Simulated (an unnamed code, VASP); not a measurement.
## One calculation of HfB2, two programs

```
Hf B
1.0
     3.13268    0.00000    0.00000
    -1.56634    2.71298    0.00000
     0.00000    0.00000    3.47921
Hf B
1 2
Direct
  0.00000 0.00000 0.00000
  0.33333 0.66667 0.50000
  0.66667 0.33333 0.50000
```

Alike in both runs: task relaxation of cell and atoms; functional r2SCAN; k mesh 15 × 15 × 12; occupations gaussian, width 0.1 eV; no spin polarisation.

|  | VASP | unnamed code |
| --- | --- | --- |
| version | VASP 6.6.1 | unnamed code |
| potentials or method | VASP PAW PBE potentials, release 64 (Hf_pv, B) | scalar-relativistic, plane waves, PAW |
| plane-wave cutoff (eV) | 550 | 500 |
| valence electrons in the cell | 16 | 32 |

|  | VASP | unnamed code | unnamed code less VASP |
| --- | --- | --- | --- |
| gap on the k mesh at the Fermi level, each at its own relaxed structure (eV) | none | none | - |
| relaxed volume (Å³/atom) | 9.86 | 9.88 | +0.025 |
| relaxed length of the cell vector where the two differ most in proportion (Å) | 3.133 | 3.136 | +0.0027 |

VASP's potentials were made for PBE, not for r2SCAN. A gap of «none» marks a metal or a gap that the smearing closes. VASP's potentials hold 16 valence electrons a cell and the unnamed code's 32, so a difference there can come from the potentials and not from the codes.

Neither program's run includes spin-orbit coupling.

Time and hardware:

|  | VASP | unnamed code |
| --- | --- | --- |
| wall time | not given | 36 s |
| run on | 1 core | 2 threads |
| processor | virtual AMD Turin | Intel Xeon Platinum 8488C (Sapphire Rapids) |
| launch command | `mpirun -np 1 vasp_std > vasp.out` | `dft run input.yaml --threads 2 --pin off --max-ram 5120MiB --backend cpu --events-out ev --progress --plain --runs-dir out` |

Each time is that of a single run on a host shared with other jobs, which can slow it. The unnamed code's time covers its whole relaxation, of 5 steps. The unnamed code was a development build.
